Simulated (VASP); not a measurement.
## HgTe: single point with PBE

The system is HgTe, a slab with vacuum.

```xyz
10
Lattice="4.7020 0.0000 0.0000 0.0000 6.6496 0.0000 0.0000 0.0000 24.4039" Properties=species:S:1:pos:R:3 pbc="T T T"
Hg    2.3510    3.3248    7.5000
Hg    0.0000    0.0000    9.8510
Hg    2.3510    3.3248   12.2020
Hg    0.0000    0.0000   14.5530
Hg    2.3510    3.3248   16.9039
Te    0.0000    4.9872    7.5000
Te    2.3510    1.6624    9.8510
Te    0.0000    4.9872   12.2020
Te    2.3510    1.6624   14.5530
Te    0.0000    4.9872   16.9039
```

| Quantity | Value |
| --- | --- |
| Program | VASP 6.6.1 |
| Task | single point |
| Functional | PBE |
| Potentials or basis | VASP PAW PBE potentials, release 64 (Hg, Te) |
| Cutoff | 520 eV |
| k mesh | 8 × 5 × 1 |
| Occupations | gaussian, width 0.1 eV |
| Spin | no spin polarisation |
| Dipole correction | yes |
| Further INCAR settings | ALGO = Normal; EDIFF = 1e-06; NBANDS = 56 |

| Item | Value |
| --- | --- |
| Largest force | 1.017 eV/Å |
| Band gap on the k mesh | 0.19 eV |

Forces on the atoms (eV/Å):
```
Hg   0.000  0.784  0.648
Hg   0.000 -0.146 -0.014
Hg   0.000  0.223  0.000
Hg   0.000 -0.146  0.014
Hg   0.000  0.784 -0.648
Te   0.000 -0.327 -0.632
Te   0.000 -0.376 -0.141
Te   0.000 -0.091  0.000
Te   0.000 -0.376  0.141
Te   0.000 -0.327  0.632
```

Levels at points of the mesh, in eV from the valence-band top:
```
           k point  band 41  band 42  band 43  band 44  band 45  band 46  band 47  band 48  band 49  band 50
(0.00, 0.00, 0.00)    -0.66    -0.64    -0.23    -0.20     0.00     0.19     0.96     1.71     2.17     2.17
(0.50, 0.00, 0.00)    -1.63    -1.36    -1.33    -0.74    -0.44     1.12     1.35     2.13     2.23     2.38
```

Run time: 60 min on 1 thread of Intel Xeon 8259CL, with other jobs on the host, peak memory 0.99 GiB.

Caveat: spin-orbit coupling is left out, which moves the levels of the heavy elements.
